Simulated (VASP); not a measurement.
# Al34GaN36 (a cell with a defect) in VASP: further runs, part 2 of 2

VASP 6.6.1. The steps go on from the part before.

## Step 3: Single point, PBE

Contents of INCAR:

```
SYSTEM = Al34GaN36
PREC = Accurate
ENCUT = 520
EDIFF = 1E-6
ISMEAR = -1
SIGMA = 0.01
LREAL = Auto
LASPH = .True.
NELM = 120
ALGO = Normal
ISIF = 2
LWAVE = .False.
LCHARG = .False.
GGA = PE
NBANDS = 188
NELECT = 298.0
GGA_COMPAT = .False.
```

Contents of KPOINTS:

```
Automatic mesh
0
Gamma
  1 1 1
  0.25 0.25 0.25
```

Contents of POSCAR:

```
Al34GaN36
1.0
    9.3892708700      0.0000000900      0.0000000000
   -4.6946355100      8.1313470500      0.0000000000
    0.0000000000      0.0000000000     10.0348065900
Al N Ga
34 36 1
Direct
    0.2214817652      0.1155670732      0.2483985095
    0.1073508919      0.2200325456      0.4997548239
    0.2209903384      0.1107549554      0.7506005156
    0.1132263062      0.2257377503      1.0054461847
    0.1072279371      0.5543548889      0.4995852142
    0.2232415927      0.4452809550      0.7424546685
    0.1130646444      0.5549867644      1.0054309378
    0.2212591625      0.7730144761      0.2483723007
    0.1098401176      0.8885451507      0.4984945106
    0.2208504978      0.7774248155      0.7505012610
    0.1133229423      0.8904803774      1.0034362805
    0.5570102479      0.1120626071      0.2499232026
    0.4422119548      0.2220727942      0.4992377237
    0.5552454289      0.1112273212      0.7492573905
    0.4447289389      0.2221811403      0.9996644091
    0.5591947555      0.4453012431      0.2418157219
    0.5523577324      0.4465721273      0.7512795521
    0.4409615185      0.5541919356      1.0072809983
    0.5593811665      0.7813474091      0.2418520953
    0.4422340872      0.8874807478      0.4992868527
    0.5522612065      0.7729761024      0.7512889195
    0.4445846100      0.8898953538      0.9996597254
    0.8980266547      0.1171804516      0.2489779925
    0.7772313343      0.2223903271      0.4986932190
    0.8876259559      0.1101228265      0.7503928384
    0.7795917545      0.2236107890      1.0010392238
    0.8981150677      0.4484948062      0.2489478973
    0.7731406280      0.5543360654      0.4985523094
    0.8875608658      0.4448876549      0.7503155076
    0.7796955950      0.5558240107      1.0016977318
    0.8909006681      0.7792970686      0.2476118476
    0.7733350123      0.8864453683      0.4987115551
    0.8873184180      0.7773745090      0.7497225714
    0.7797790082      0.8915274290      1.0016919519
    0.2209626925      0.1103128393      0.4413718351
    0.1039962101      0.2039846511      0.1850236956
    0.2238966931      0.1113568237      0.9389881026
    0.1071789150      0.2160446454      0.6925448874
    0.2034949485      0.4353891133      0.4617695377
    0.1045349849      0.5665307313      0.1851378981
    0.2214181949      0.4448073558      0.9372553338
    0.1071544140      0.5577480536      0.6923440863
    0.2209567752      0.7783388092      0.4414119954
    0.1151775405      0.8910389564      0.1929323682
    0.2237405763      0.7805581217      0.9388883498
    0.1096839111      0.8882316725      0.6895333695
    0.5535820262      0.1107111706      0.4412574333
    0.4462041227      0.2203366735      0.1888922306
    0.5568913933      0.1123957623      0.9391626949
    0.4442608178      0.2222784182      0.6900019385
    0.5560832807      0.4387523897      0.4332080505
    0.4682464379      0.5677221658      0.1904871791
    0.5567161377      0.4440970146      0.9421954390
    0.4458645217      0.5562876522      0.6969918092
    0.5565730726      0.7855345382      0.4333864296
    0.4460167339      0.8924592586      0.1888948215
    0.5567323437      0.7806454344      0.9422007206
    0.4441446151      0.8886771055      0.6900324324
    0.8841412080      0.1079935360      0.4415631692
    0.7786769291      0.2229230801      0.1913703052
    0.8879980230      0.1122087047      0.9387929818
    0.7770297492      0.2219566966      0.6894493619
    0.8840879321      0.4442432352      0.4414702925
    0.7823417319      0.5559755231      0.1901844328
    0.8878687270      0.4438734318      0.9387214308
    0.7754303593      0.5549957347      0.6898257518
    0.8863582359      0.7771790924      0.4401517817
    0.7824603022      0.8934462992      0.1900896627
    0.8901964753      0.7791279699      0.9403133897
    0.7754183218      0.8873719060      0.6899453356
    0.4269816767      0.5473099272      0.4522084167
```

Potentials or basis: VASP PAW PBE potentials, release 64 (Al, N, Ga_d).

On the command line:

```sh
> cat potpaw_PBE.64/Al/POTCAR potpaw_PBE.64/N/POTCAR potpaw_PBE.64/Ga_d/POTCAR > POTCAR
> mpirun -np 1 vasp_std > vasp.out
```

Run time: 53 min. Hardware: 1 thread of Intel Xeon 8259CL, shared host; peak memory 1.1 GiB.

Results (log left out):

```
Free energy   : -500.9128 eV
Largest force : 0.885 eV/Å
```

Forces on the atoms (eV/Å):
```
Al   0.010 -0.017 -0.014
Al  -0.023  0.033 -0.037
Al   0.026 -0.022 -0.007
Al  -0.032  0.006 -0.024
Al  -0.004  0.023 -0.032
Al   0.012 -0.025 -0.016
Al  -0.022  0.005 -0.027
Al   0.024 -0.029 -0.017
Al  -0.016  0.020 -0.016
Al   0.025 -0.023 -0.004
Al  -0.032  0.011  0.010
Al   0.013 -0.021 -0.022
Al  -0.013 -0.004 -0.003
Al   0.025 -0.015  0.009
Al  -0.037  0.027 -0.001
Al  -0.082  0.017  0.046
Al   0.044 -0.023 -0.030
Al  -0.020  0.024  0.032
Al  -0.015 -0.127  0.048
Al  -0.042  0.040 -0.003
Al   0.025  0.004 -0.027
Al  -0.019 -0.002  0.001
Al  -0.004 -0.036 -0.016
Al  -0.023  0.020 -0.007
Al   0.021 -0.011  0.000
Al  -0.030  0.009 -0.002
Al   0.002 -0.027 -0.027
Al   0.038  0.025  0.002
Al   0.034 -0.009 -0.003
Al  -0.052  0.005  0.015
Al   0.019 -0.032 -0.018
Al   0.025  0.075  0.001
Al   0.034 -0.013  0.010
Al  -0.050 -0.003  0.006
N    0.040 -0.016  0.002
N   -0.037 -0.004 -0.044
N    0.032 -0.024 -0.017
N   -0.041  0.028 -0.032
N    0.094  0.039 -0.047
N   -0.088  0.021 -0.012
N    0.065 -0.016 -0.053
N   -0.046  0.032 -0.004
N    0.047 -0.025 -0.009
N   -0.040  0.002 -0.006
N    0.036 -0.022 -0.007
N   -0.037  0.026 -0.014
N    0.052 -0.012 -0.029
N   -0.064  0.051  0.004
N    0.025 -0.027  0.003
N   -0.043  0.013 -0.009
N    0.115 -0.025  0.078
N   -0.038  0.004 -0.112
N    0.017 -0.024 -0.068
N   -0.047  0.032 -0.232
N    0.031  0.018  0.040
N   -0.018  0.015  0.010
N    0.032 -0.038 -0.077
N   -0.038  0.024 -0.010
N    0.060 -0.012 -0.020
N   -0.047 -0.003 -0.006
N    0.026 -0.033 -0.014
N   -0.040  0.018 -0.010
N    0.066 -0.031 -0.014
N   -0.064 -0.005  0.012
N    0.028 -0.024 -0.008
N   -0.028  0.027 -0.007
N    0.045 -0.015 -0.003
N   -0.098  0.005  0.028
N    0.026 -0.025  0.001
N   -0.024  0.024 -0.010
Ga   0.146  0.099  0.867
```

Levels at points of the mesh, in eV from the Fermi level:
| k point | band 145 | band 146 | band 147 | band 148 | band 149 | band 150 | band 151 | band 152 | band 153 | band 154 |
| --- | --- | --- | --- | --- | --- | --- | --- | --- | --- | --- |
| (0.25, 0.25, 0.25) | -1.65 | -1.19 | -0.81 | -0.41 | -0.24 | 3.53 | 3.63 | 3.70 | 3.87 | 3.95 |

Caveat: the cell carries a net charge on a neutralising background, which shifts energy and pressure; the cell is charged against a uniform background, so pressure and absolute levels hang on convention.

## Step 4: Single point, PBE

Contents of INCAR:

```
SYSTEM = Al34GaN36
PREC = Accurate ; ENCUT = 520
EDIFF = 1E-6 ; ISMEAR = -1
SIGMA = 0.01 ; LREAL = Auto
LASPH = .TRUE. ; NELM = 120
ALGO = Normal ; ISIF = 2
LWAVE = .FALSE. ; LCHARG = .TRUE.
GGA = PE ; LELF = .TRUE.
LVHAR = .TRUE. ; NELECT = 298.0
NBANDS = 188 ; GGA_COMPAT = .FALSE.
```

KPOINTS is that of step 3.

Contents of POSCAR:

```
Al34GaN36
1.0
    9.3892708700      0.0000000900      0.0000000000
   -4.6946355100      8.1313470500      0.0000000000
    0.0000000000      0.0000000000     10.0348065900
Al N Ga
34 36 1
Direct
    0.2202455544      0.1151789457      0.2479795677
    0.1117492658      0.2241584302      0.4977064536
    0.2215859588      0.1107492983      0.7504178514
    0.1126630690      0.2254271006      1.0046015247
    0.1115895763      0.5547414177      0.4975708256
    0.2208768197      0.4440869339      0.7419010953
    0.1124693893      0.5546957917      1.0045830888
    0.2200292110      0.7721172078      0.2479340262
    0.1117071318      0.8895132560      0.4979224019
    0.2214395378      0.7779902815      0.7503445066
    0.1124755325      0.8900533879      1.0036108728
    0.5559369785      0.1115240740      0.2491373379
    0.4440433406      0.2223031373      0.4984689994
    0.5557357516      0.1114718071      0.7498169429
    0.4441122591      0.2226848699      1.0006390168
    0.5529427285      0.4469691095      0.2467006193
    0.5558840634      0.4450285946      0.7510977847
    0.4415900459      0.5544883194      1.0043592679
    0.5530640015      0.7733873504      0.2466561740
    0.4440238551      0.8891193446      0.4985073659
    0.5558309305      0.7780664029      0.7511022691
    0.4439713588      0.8887713088      1.0005951694
    0.8954954029      0.1154440849      0.2480392599
    0.7792327199      0.2234015986      0.4983403472
    0.8889041653      0.1107849554      0.7503044461
    0.7787902190      0.2232048293      1.0006953208
    0.8956301942      0.4476431638      0.2479992990
    0.7780737718      0.5555120083      0.4980166738
    0.8888220494      0.4455349031      0.7502832200
    0.7774776032      0.5548886184      1.0033669219
    0.8890623332      0.7783643818      0.2474945558
    0.7782275598      0.8902078445      0.4981472194
    0.8887223269      0.7780799271      0.7504560185
    0.7775908408      0.8902574058      1.0033221776
    0.2226625687      0.1111381638      0.4408804455
    0.1012738921      0.2017800963      0.1838736984
    0.2235622437      0.1111115999      0.9387789307
    0.1083491038      0.2163073325      0.6918064576
    0.2150207189      0.4412695656      0.4651054266
    0.1018802812      0.5659102929      0.1840153055
    0.2214562803      0.4448345345      0.9347383944
    0.1082847290      0.5586524548      0.6916393393
    0.2226465406      0.7792723568      0.4408791500
    0.1138277459      0.8903384575      0.1928197602
    0.2233906169      0.7804422737      0.9387112662
    0.1106215500      0.8887010904      0.6893294791
    0.5557069248      0.1117903275      0.4405097358
    0.4453820015      0.2213874219      0.1901807457
    0.5556689706      0.1117857772      0.9398444221
    0.4448201149      0.2221144847      0.6894461730
    0.5586782710      0.4415396278      0.4384419331
    0.4664075037      0.5667972268      0.1838304489
    0.5561533619      0.4433393296      0.9394175080
    0.4488614927      0.5577787950      0.6964609569
    0.5590484011      0.7853437949      0.4385322189
    0.4451718401      0.8906063061      0.1901250396
    0.5561868286      0.7808147790      0.9393920964
    0.4446906469      0.8893621088      0.6894735776
    0.8879011223      0.1112510528      0.4409110390
    0.7772369178      0.2221914670      0.1906206146
    0.8869437843      0.1113135271      0.9386760886
    0.7777115337      0.2223103895      0.6894025249
    0.8878479974      0.4447532368      0.4407235915
    0.7777972975      0.5539596210      0.1921747054
    0.8868169161      0.4437275765      0.9386570549
    0.7777501579      0.5561988564      0.6894228541
    0.8887099767      0.7783685632      0.4400766433
    0.7779058915      0.8908498045      0.1919920412
    0.8889057120      0.7784803528      0.9411940245
    0.7777311907      0.8885232527      0.6894830446
    0.4396889745      0.5537296505      0.4946578647
```

Potentials or basis: VASP PAW PBE potentials, release 64 (Al, N, Ga_d).

On the command line:

```sh
> cat potpaw_PBE.64/Al/POTCAR potpaw_PBE.64/N/POTCAR potpaw_PBE.64/Ga_d/POTCAR > POTCAR
> mpirun -np 1 vasp_std > vasp.out
```

OUTCAR:

```text
SYSTEM = Al34GaN36
   PREC = Accurate
   ENCUT = 520
   EDIFF = 1E-6
   ISMEAR = -1
   LREAL = Auto
   LASPH = .TRUE.
   NELM = 120
   ISIF = 2
   GGA = PE
   NELECT = 298.0

 ion  position               nearest neighbor table
   1  0.220  0.115  0.248-  36 1.80  44 1.91  48 1.92  35 1.94   4 3.02  23 3.05  11 3.06   2 3.07
                            15 3.08  13 3.10   9 3.11  16 3.12  31 3.14  12 3.17   8 3.22
   2  0.112  0.224  0.498-  39 1.80  59 1.91  35 1.91  38 1.95   6 3.03  23 3.06   1 3.07  71 3.09
                             5 3.10  25 3.12  24 3.12   3 3.12  13 3.13  32 3.13   9 3.14
   3  0.222  0.111  0.750-  38 1.87  37 1.89  46 1.91  50 1.92  15 3.09   9 3.11  13 3.11  11 3.11
[... 1405 lines left out ...]
  external PRESSURE =      74.2030222 kB  Pullay stress =       0.0000000 kB

 VOLUME and BASIS-vectors are now :
 -----------------------------------------------------------------------------
  energy-cutoff  :      520.00
  volume of cell :      766.13
      direct lattice vectors                 reciprocal lattice vectors
     9.389270870  0.000000090  0.000000000     0.106504542  0.061490427  0.000000000
    -4.694635510  8.131347050  0.000000000    -0.000000001  0.122980853  0.000000000
     0.000000000  0.000000000 10.034806590     0.000000000  0.000000000  0.099653141

 POSITION                                       TOTAL-FORCE (eV/Angst)
 -----------------------------------------------------------------------------------
      1.52722      0.93656      2.48843         0.026015     -0.016983      0.001309
     -0.00310      1.82271      4.99439        -0.029830      0.014905     -0.006721
      1.56060      0.90054      7.53030         0.024835     -0.015795      0.000023
     -0.00047      1.83303      0.04618        -0.034079      0.007788     -0.003520
     -1.55656      4.51080      4.99303        -0.031359      0.028398     -0.000575
     -0.01095      3.61102      7.44483         0.030725     -0.012164     -0.008048
[... 63 lines left out ...]
      3.13104      7.22489      6.91883        -0.034222      0.018111      0.000197
      1.52880      4.50257      4.96380        -0.033845     -0.014666     -0.014973
 -----------------------------------------------------------------------------------
    total drift:                                0.003881     -0.006111      0.012091

  FREE ENERGIE OF THE ION-ELECTRON SYSTEM (eV)
  ---------------------------------------------------
  free  energy   TOTEN  =      -501.2986691066 eV

  energy  without entropy=     -501.2986691066  energy(sigma->0) =     -501.29866911
```

It took 56 min on 1 thread of Intel Xeon 8259CL, shared host; peak memory 1.1 GiB.

What came out:

* Free energy: -501.2987 eV
* Largest force: 0.069 eV/Å

Forces in eV/Å, atoms in the order of the input:
```
Al   0.026 -0.017  0.001
Al  -0.030  0.015 -0.007
Al   0.025 -0.016  0.000
Al  -0.034  0.008 -0.004
Al  -0.031  0.028 -0.001
Al   0.031 -0.012 -0.008
Al  -0.015  0.007 -0.004
Al   0.029 -0.016 -0.005
Al  -0.020  0.015 -0.002
Al   0.026 -0.021  0.000
Al  -0.024  0.013  0.008
Al   0.022 -0.013 -0.002
Al  -0.033  0.015 -0.001
Al   0.025 -0.017  0.001
Al  -0.025  0.019  0.005
Al   0.033 -0.011 -0.003
Al   0.027 -0.015  0.000
Al  -0.025  0.020 -0.002
Al   0.023 -0.004 -0.001
Al  -0.030  0.009  0.000
Al   0.026 -0.014  0.006
Al  -0.019  0.013  0.003
Al   0.018 -0.014  0.006
Al  -0.031  0.018  0.000
Al   0.024 -0.016  0.006
Al  -0.022  0.013  0.005
Al   0.029 -0.014 -0.009
Al  -0.025  0.013  0.000
Al   0.033 -0.014  0.000
Al  -0.024  0.016  0.007
Al   0.040 -0.021 -0.002
Al  -0.024  0.022  0.001
Al   0.024 -0.014  0.003
Al  -0.030  0.013 -0.005
N    0.036 -0.019  0.009
N   -0.016  0.025 -0.009
N    0.035 -0.020 -0.003
N   -0.046  0.023 -0.011
N    0.052  0.000  0.012
N   -0.054  0.026  0.019
N    0.047 -0.028  0.003
N   -0.054  0.031  0.015
N    0.039 -0.025  0.004
N   -0.034  0.005 -0.006
N    0.040 -0.020  0.002
N   -0.035  0.026 -0.005
N    0.045 -0.018 -0.002
N   -0.053  0.031 -0.003
N    0.035 -0.020  0.000
N   -0.043  0.022  0.002
N    0.060 -0.034  0.004
N   -0.034 -0.002 -0.011
N    0.036 -0.022 -0.003
N   -0.047  0.031  0.015
N    0.009 -0.007 -0.023
N   -0.023  0.032  0.007
N    0.040 -0.019 -0.004
N   -0.033  0.023  0.000
N    0.049 -0.032 -0.019
N   -0.036  0.000  0.008
N    0.036 -0.022 -0.004
N   -0.039  0.020 -0.003
N    0.041 -0.029  0.007
N   -0.022  0.024 -0.006
N    0.039 -0.022  0.002
N   -0.038  0.016 -0.004
N    0.038 -0.019  0.003
N   -0.056  0.029  0.024
N    0.036 -0.020  0.000
N   -0.034  0.018  0.000
Ga  -0.034 -0.015 -0.015
```

Caveat: the cell carries a net charge on a neutralising background, which shifts energy and pressure; the cell is charged against a uniform background, so pressure and absolute levels hang on convention.
